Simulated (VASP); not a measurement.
Crystal: TiS2.

```
Ti S
1.0
     3.41060    0.00000    0.00000
    -1.70530    2.95367    0.00000
     0.00000    0.00000    6.07444
Ti S
1 2
Direct
  0.00000 0.00000 0.00000
  0.33333 0.66667 0.23234
  0.66667 0.33333 0.76766
```

This cell differs from its parent crystal: uniaxial z strain +5.8%.

Base run:

```yaml
Program: VASP 6.6.1
Functional: r2SCAN
Potentials_or_basis: VASP PAW PBE potentials, release 64 (Ti_sv, S)
Cutoff: 550 eV
k_mesh: 12 × 12 × 4
Occupations: fermi-dirac, width 0.02 eV
Spin: no spin polarisation
```

Its results: band gap on the k mesh 0.18 eV (least direct gap 0.64 eV); pressure 0.3 GPa; largest force 0.027 eV/Å.

Q: The run is repeated on the same cell with these changes: functional from r2SCAN to PBE; cutoff from 550 eV to 500 eV. What comes out?

A: Band gap on the k mesh zero (bands 12 and 13 overlap by 0.06 eV); pressure 0.8 GPa; largest force 0.099 eV/Å.

Caveats: the PAW data sets were made with another functional, which shifts forces and pressure a little (at least some runs); this functional lacks dispersion, which binds layers or chains, so the pressure and a relaxed spacing across them are unreliable (at least some runs).

A k mesh can miss the band edges.

Wall time of the runs with 3 atoms in the input: PBE single point, 3.2 min; r2SCAN single point, 9.2 min. They ran on one MPI rank of Intel Xeon 8259CL. Launch command: `mpirun -np 1 vasp_std > vasp.out`. This isn't a like-for-like benchmark. The hosts were shared with other jobs.
